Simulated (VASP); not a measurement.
BP: single point with r2SCAN

BP:

```
CELL_PARAMETERS angstrom
0.00000 2.23685 2.23685
2.23685 0.00000 2.23685
2.23685 2.23685 0.00000
ATOMIC_POSITIONS crystal
B 0.00000 0.00000 0.00000
P 0.25000 0.25000 0.25000
```

```json
{"Program": "VASP 6.6.1", "Task": "single point", "Functional": "r2SCAN", "Potentials or basis": "VASP PAW PBE potentials, release 64 (B, P)", "Cutoff": "550 eV", "k mesh": "10 × 10 × 10", "Occupations": "gaussian, width 0.01 eV", "Spin": "no spin polarisation"}
```

- Pressure: 7.1 GPa
- Band gap on the k mesh: 1.39 eV (least direct gap 3.71 eV)

Levels at points of the mesh, in eV from the valence-band top:
```tsv
k point	band 2	band 3	band 4	band 5	band 6	band 7
(0.00, 0.00, 0.00)	0.00	0.00	0.00	3.71	3.71	3.71
(0.50, 0.00, 0.00)	-9.82	-1.92	-1.92	4.41	5.06	5.06
(0.50, 0.50, 0.00)	-9.36	-4.51	-4.51	1.45	1.87	13.49
```

Run time: 18 s on 1 thread of Intel Xeon 8481C, on a shared host, peak memory 0.14 GiB.

Caveat: the cell stands under pressure; the PAW data sets were made with another functional, which shifts forces and pressure a little. A k mesh can miss the band edges.
